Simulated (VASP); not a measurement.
# InTe3 (P6_3/mmc) in VASP: single point with PBE

Aim: the single point of InTe3 with PBE.

Program: VASP 6.6.1. These are calculated values, not measurements. Logs are shortened: lines on timing, memory, paths and dates and some standing lists are left out, and cuts for length are marked.

## Step 1: The cell of the first run

Symmetry: P6_3/mmc, No. 194, hexagonal system. The conventional cell has a = 6.723 Å, b = 6.723 Å, c = 6.164 Å, α = 90.00°, β = 90.00°, γ = 120.00°. In (site symmetry -6m2) has 12 Te at 3.36 to 3.59 Å within 4.4 Å. Te (site symmetry mm2) has 8 Te at 3.18 to 3.70 Å and 4 In at 3.36 to 3.59 Å within 4.2 Å.

## Step 2: Single point, PBE

File INCAR:

```
SYSTEM = InTe3
PREC = Accurate
ENCUT = 520
EDIFF = 1E-6
ISMEAR = 0
SIGMA = 0.1
LREAL = .FALSE.
LASPH = .TRUE.
NELM = 100
ALGO = Normal
ISIF = 2
LWAVE = .FALSE.
LCHARG = .FALSE.
GGA = PE
NBANDS = 41
```

File KPOINTS:

```
regular mesh
0
G
  6 6 8
  0 0 0
```

File POSCAR:

```
InTe3
1.0
    6.7226306830      0.0000000000      0.0000000000
   -3.3613153415      5.8219689517      0.0000000000
    0.0000000000      0.0000000000      6.1642629720
In Te
2 6
Direct
    0.3333333333      0.6666666667      0.2500000000
    0.6666666667      0.3333333333      0.7500000000
    0.8242957286      0.6485914571      0.2500000000
    0.1757042714      0.8242957286      0.7500000000
    0.3514085429      0.1757042714      0.2500000000
    0.1757042714      0.3514085429      0.7500000000
    0.8242957286      0.1757042714      0.2500000000
    0.6485914571      0.8242957286      0.7500000000
```

Potentials or basis: VASP PAW PBE potentials, release 64 (In_d, Te).

Run with:

```bash
$ cat potpaw_PBE.64/In_d/POTCAR potpaw_PBE.64/Te/POTCAR > POTCAR
$ mpirun -np 1 vasp_std > vasp.out
```

OUTCAR:

```text
SYSTEM = InTe3
   PREC = Accurate
   ENCUT = 520
   EDIFF = 1E-6
   ISMEAR = 0
   LREAL = .FALSE.
   LASPH = .TRUE.
   NELM = 100
   ISIF = 2
   GGA = PE

 ion  position               nearest neighbor table
   1  0.333  0.667  0.250-   5 3.36   3 3.36   7 3.36   7 3.36   5 3.36   3 3.36   6 3.59   6 3.59
                             4 3.59   4 3.59   8 3.59   8 3.59
   2  0.667  0.333  0.750-   8 3.36   6 3.36   4 3.36   4 3.36   8 3.36   6 3.36   3 3.59   3 3.59
                             7 3.59   7 3.59   5 3.59   5 3.59
   3  0.824  0.649  0.250-   5 3.18   7 3.18   1 3.36   1 3.36   7 3.54   5 3.54   2 3.59   2 3.59

   4  0.176  0.824  0.750-   6 3.18   8 3.18   2 3.36   2 3.36   6 3.54   8 3.54   1 3.59   1 3.59

   5  0.351  0.176  0.250-   3 3.18   7 3.18   1 3.36   1 3.36   3 3.54   7 3.54   2 3.59   2 3.59

   6  0.176  0.351  0.750-   4 3.18   8 3.18   2 3.36   2 3.36   4 3.54   8 3.54   1 3.59   1 3.59

   7  0.824  0.176  0.250-   3 3.18   5 3.18   1 3.36   1 3.36   3 3.54   5 3.54   2 3.59   2 3.59

   8  0.649  0.824  0.750-   6 3.18   4 3.18   2 3.36   2 3.36   6 3.54   4 3.54   1 3.59   1 3.59

  LATTYP: Found a hexagonal cell.
 ALAT       =     6.7226306830
 C/A-ratio  =     0.9169420816

  Lattice vectors:

 A1 = (   6.7226306830,   0.0000000000,   0.0000000000)
 A2 = (  -3.3613153415,   5.8219689517,   0.0000000000)
 A3 = (   0.0000000000,   0.0000000000,   6.1642629720)

Analysis of symmetry for initial positions (statically):
=====================================================================
 Subroutine PRICEL returns:
 Original cell was already a primitive cell.

 Routine SETGRP: Setting up the symmetry group for a
 hexagonal supercell.

 Subroutine GETGRP returns: Found 24 space group operations
 (whereof 12 operations were pure point group operations)
 out of a pool of 24 trial point group operations.

The static configuration has the point symmetry D_3d.
 The point group associated with its full space group is D_6h.

Analysis of symmetry for dynamics (positions and initial velocities):
=====================================================================
 Subroutine PRICEL returns:
 Original cell was already a primitive cell.

 Routine SETGRP: Setting up the symmetry group for a
 hexagonal supercell.

 Subroutine GETGRP returns: Found 24 space group operations
 (whereof 12 operations were pure point group operations)
 out of a pool of 24 trial point group operations.

The dynamic configuration has the point symmetry D_3d.
 The point group associated with its full space group is D_6h.

 Subroutine INISYM returns: Found 24 space group operations
 (whereof 12 operations are pure point group operations),
 and found     1 'primitive' translations

----------------------------------------------------------------------------------------

                                     Primitive cell

  volume of cell :     241.2628

  direct lattice vectors                    reciprocal lattice vectors
     6.722630683  0.000000000  0.000000000     0.148751292  0.085881599  0.000000000
    -3.361315342  5.821968952  0.000000000     0.000000000  0.171763197  0.000000000
     0.000000000  0.000000000  6.164262972     0.000000000  0.000000000  0.162225396

  length of vectors
     6.722630683  6.722630683  6.164262972     0.171763197  0.171763197  0.162225396

  position of ions in fractional coordinates (direct lattice)
     0.333333333  0.666666667  0.250000000
     0.666666667  0.333333333  0.750000000
     0.824295729  0.648591457  0.250000000
     0.175704271  0.824295729  0.750000000
     0.351408543  0.175704271  0.250000000
     0.175704271  0.351408543  0.750000000
     0.824295729  0.175704271  0.250000000
     0.648591457  0.824295729  0.750000000

  ion indices of the primitive-cell ions
   primitive index   ion index
                 1           1
                 2           2
                 3           3
                 4           4
                 5           5
                 6           6
                 7           7
                 8           8

----------------------------------------------------------------------------------------

 KPOINTS: regular mesh

Automatic generation of k-mesh.
 Grid dimensions read from file:
 generate k-points for:    6    6    8

 Generating k-lattice:

  Cartesian coordinates                     Fractional coordinates (reciprocal lattice)
     0.024791882  0.014313600  0.000000000     0.166666667  0.000000000  0.000000000
     0.000000000  0.028627200  0.000000000     0.000000000  0.166666667  0.000000000
     0.000000000  0.000000000  0.020278174     0.000000000  0.000000000  0.125000000

  Length of vectors
     0.028627200  0.028627200  0.020278174

  Shift w.r.t. Gamma in fractional coordinates (k-lattice)
     0.000000000  0.000000000  0.000000000

 Subroutine IBZKPT returns following result:
 ===========================================

 Found     35 irreducible k-points:

 Following reciprocal coordinates:
            Coordinates               Weight
  0.000000  0.000000  0.000000      1.000000
  0.166667 -0.000000  0.000000      6.000000
  0.333333 -0.000000  0.000000      6.000000
  0.500000 -0.000000  0.000000      3.000000
  0.166667  0.166667  0.000000      6.000000
  0.333333  0.166667  0.000000     12.000000
[... 16 lines left out ...]
  0.166667 -0.000000  0.375000     12.000000
  0.333333 -0.000000  0.375000     12.000000
 [... further k-points ...]
   k-points           NKPTS =     35   k-points in BZ     NKDIM =     35   number of bands    NBANDS=     41
   number of dos      NEDOS =    301   number of ions     NIONS =      8
   total plane-waves  NPLWV = 120000
   dimension x,y,z NGX =    50 NGY =   50 NGZ =   48
   dimension x,y,z NGXF=   100 NGYF=  100 NGZF=   96
   ions per type =               2   6
   NGX,Y,Z   is equivalent  to a cutoff of  12.36, 12.36, 12.95 a.u.
   NGXF,Y,Z  is equivalent  to a cutoff of  24.73, 24.73, 25.89 a.u.
 SYSTEM =  InTe3
   PREC   = accura    normal or accurate (medium, high low for compatibility)
   ISTART =      0    job   : 0-new  1-cont  2-samecut
   ICHARG =      2    charge: 1-file 2-atom 10-const
   ISPIN  =      1    spin polarized calculation?
   LNONCOLLINEAR =      F non collinear calculations
   LSORBIT =      F    spin-orbit coupling
   LASPH  =      T    aspherical Exc in radial PAW
   ENCUT  =  520.0 eV  38.22 Ry    6.18 a.u.  12.50 12.50 11.46*2*pi/ulx,y,z
   NELM   =    100;   NELMIN=  2; NELMDL= -5     # of ELM steps
   EDIFF  = 0.1E-05   stopping-criterion for ELM
   LREAL  =      F    real-space projection
   EDIFFG = 0.1E-04   stopping-criterion for IOM
   NSW    =      0    number of steps for IOM
   IBRION =     -1    ionic relax: 0-MD 1-quasi-New 2-CG
   NFREE  =      0    steps in history (QN), initial steepest desc. (CG)
   ISIF   =      2    stress and relaxation
   ISYM   =      2    0-nonsym 1-usesym 2-fastsym
   POTIM  = 0.5000    time-step for ionic-motion
   TEBEG  =    0.0;   TEEND  =   0.0 temperature during run
   PSTRESS=    0.0 pullay stress
   NELECT =      62.0000    total number of electrons
   NUPDOWN=      -1.0000    fix difference up-down
   EMIN   =  10.00;   EMAX   =-10.00  energy-range for DOS
   EFERMI =   0.00;   METHOD = LEGACY
   ISMEAR =     0;   SIGMA  =   0.10  broadening in eV -4-tet -1-fermi 0-gaus
   EFERMI_NEDOS =   21; number of points for ismear=-14 and -15
   IALGO  =     38    algorithm
   IMIX   =      4    mixing-type and parameters
     AMIX     =   0.40;   BMIX     =  1.00
     AMIX_MAG =   1.60;   BMIX_MAG =  1.00
  volume/ion in A,a.u.               =      30.16       203.52
  Fermi-wavevector in a.u.,A,eV,Ry     =   1.040819  1.966863 14.739254  1.083305
  Thomas-Fermi vector in A             =   2.175412
   LORBIT       =      0    0 simple, 1 ext, 2 COOP (PROOUT), +10 PAW based schemes
   GGA     = PE    functional components
   LHFCALC =     F    Hartree Fock is set to
   AEXX    =    0.0000 exact exchange contribution
   IVDW    =     0    specifies the selected vdW correction
   LEPSILON=     F    determine dielectric tensor
   LRPA    =     F    only Hartree local field effects (RPA)
 non-spin polarized calculation
 Gauss-broadening in eV      SIGMA  =   0.10
  energy-cutoff  :      520.00
  volume of cell :      241.26
 maximum number of plane-waves:      6533
 NGX is ok and might be reduce to    50

 number of electron      61.9999995 magnetization

 Free energy of the ion-electron system (eV)
  ---------------------------------------------------
  ext. energy  EPLUGINS =         0.00000000
  ---------------------------------------------------
  free energy    TOTEN  =       -22.43860991 eV

  energy without entropy =      -22.40319289  energy(sigma->0) =      -22.42090140

 E-fermi :   6.6945     XC(G=0):  -9.7211

 val. band max:        6.6866233608   @ k =   0.1667   0.1667   0.3750
 cond. band min:       6.7037708754   @ k =   0.1667   0.1667   0.0000
 fundamental gap:      0.0171475146
 Fermi energy:         6.6945327241

 k-point     1 :       0.0000    0.0000    0.0000
  band No.  band energies     occupation
      1      -7.4879      2.00000
      2      -7.4468      2.00000
      3      -7.4468      2.00000
      4      -7.4365      2.00000
      5      -7.4365      2.00000
      6      -7.4359      2.00000
[... 33 lines left out ...]
     40      12.1473      0.00000
     41      12.2296      0.00000

 k-point     2 :       0.1667   -0.0000    0.0000
  band No.  band energies     occupation
      1      -7.4837      2.00000
      2      -7.4483      2.00000
      3      -7.4436      2.00000
      4      -7.4357      2.00000
      5      -7.4351      2.00000
      6      -7.4347      2.00000
[... 33 lines left out ...]
     40      11.8576      0.00000
     41      12.1164      0.00000

 k-point     3 :       0.3333   -0.0000    0.0000
  band No.  band energies     occupation
      1      -7.4752      2.00000
      2      -7.4495      2.00000
      3      -7.4372      2.00000
      4      -7.4360      2.00000
      5      -7.4338      2.00000
      6      -7.4310      2.00000
[... 875 lines left out ...]
      2      -7.4489      2.00000
      3      -7.4462      2.00000
      4      -7.4445      2.00000
      5      -7.4426      2.00000
      6      -7.4423      2.00000
[... 33 lines left out ...]
     40      11.6829      0.00000
     41      11.8753      0.00000

 k-point    24 :       0.3333   -0.0000    0.3750
  band No.  band energies     occupation
      1      -7.4578      2.00000
      2      -7.4454      2.00000
      3      -7.4426      2.00000
      4      -7.4388      2.00000
      5      -7.4379      2.00000
      6      -7.4359      2.00000
[... 33 lines left out ...]
     40      10.2230      0.00000
     41      11.6289      0.00000

 [... further k-points ...]
[... 5 lines left out ...]
  --------------------------------------------------------------------------------------
  -------------------------------------------------------------------------------------
  Total       -0.0865173     -0.0865173     -0.0278366      0.0000000      0.0000000      0.0000000
  in kB       -0.5745436     -0.5745436     -0.1848574      0.0000000      0.0000000      0.0000000
  external PRESSURE =      -0.4446482 kB  Pullay stress =       0.0000000 kB

 VOLUME and BASIS-vectors are now :
 -----------------------------------------------------------------------------
  energy-cutoff  :      520.00
  volume of cell :      241.26
      direct lattice vectors                 reciprocal lattice vectors
     6.722630683  0.000000000  0.000000000     0.148751292  0.085881599  0.000000000
    -3.361315342  5.821968952  0.000000000     0.000000000  0.171763197  0.000000000
     0.000000000  0.000000000  6.164262972     0.000000000  0.000000000  0.162225396

 POSITION                                       TOTAL-FORCE (eV/Angst)
 -----------------------------------------------------------------------------------
     -0.00000      3.88131      1.54107        -0.000000     -0.000000      0.000000
      3.36132      1.94066      4.62320        -0.000000      0.000000     -0.000000
      3.36132      3.77608      1.54107        -0.000000     -0.000256     -0.000000
     -1.58952      4.79902      4.62320         0.000222     -0.000128     -0.000000
      1.77179      1.02294      1.54107         0.000222      0.000128     -0.000000
     -0.00000      2.04589      4.62320        -0.000000      0.000256      0.000000
      4.95084      1.02294      1.54107        -0.000222      0.000128      0.000000
      1.58952      4.79902      4.62320        -0.000222     -0.000128     -0.000000
 -----------------------------------------------------------------------------------
    total drift:                               -0.000000      0.000000     -0.000000

  FREE ENERGIE OF THE ION-ELECTRON SYSTEM (eV)
  ---------------------------------------------------
  free  energy   TOTEN  =       -22.4386099094 eV

  energy  without entropy=      -22.4031928926  energy(sigma->0) =      -22.42090140
```

Run time: 8.4 min. Hardware: 1 thread of Intel Xeon Platinum 8175M at 2.50GHz (Skylake/Cascade Lake), shared host; peak memory 0.49 GiB.

What came out:

```
Free energy            : -22.4386 eV
Pressure               : 0.0 GPa
Band gap on the k mesh : zero (bands 31 and 32 overlap by 1.16 eV)
```

Caveat: spin-orbit coupling is left out, which moves the levels of the heavy elements.
